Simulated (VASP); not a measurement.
Li3O2: single point with PBE

Li3O2:

```
Li O
1.0
     4.90555    0.00000    0.00000
     0.00000    4.90555    0.00000
     0.00000    0.00000    4.90555
Li O
6 4
Cartesian
  0.0000 2.4528 2.4528
  0.0000 2.4528 0.0000
  2.4528 0.0000 2.4528
  0.0000 0.0000 2.4528
  2.4528 0.0000 0.0000
  2.4528 2.4528 0.0000
  1.2264 1.2264 1.2264
  1.2264 3.6792 3.6792
  3.6792 3.6792 1.2264
  3.6792 1.2264 3.6792
```

```yaml
Program: VASP 6.6.1
Task: single point
Functional: PBE
Potentials_or_basis: VASP PAW PBE potentials, release 64 (Li_sv, O)
Cutoff: 750 eV
k_mesh: 4 × 4 × 4
Occupations: gaussian, width 0.1 eV
Spin: no spin polarisation
```

```yaml
Pressure: -9.7 GPa
Band_gap_on_the_k_mesh: zero (bands 21 and 22 overlap by 0.26 eV)
```

Levels at points of the mesh, in eV from the Fermi level:
```
           k point  band 16  band 17  band 18  band 19  band 20  band 21  band 22  band 23  band 24  band 25
(0.00, 0.00, 0.00)    -1.11    -0.60    -0.60    -0.60     0.11     0.11     0.11     4.80     6.06     6.06
(0.50, 0.00, 0.00)    -1.00    -0.75    -0.75    -0.54    -0.54    -0.15    -0.15     6.14     6.14     7.67
(0.50, 0.50, 0.00)    -0.80    -0.80    -0.80    -0.40    -0.40     0.03     0.03     7.46     7.46     7.90
(0.50, 0.50, 0.50)    -0.42    -0.42    -0.35    -0.35     0.07     0.07     0.07     8.43     8.67     8.94
```

Wall time 78 s on 1 thread of Oxide Virtual Turin-like Processor, on a shared host, peak memory 0.3 GiB.

Caveat: the cell stands under tension.
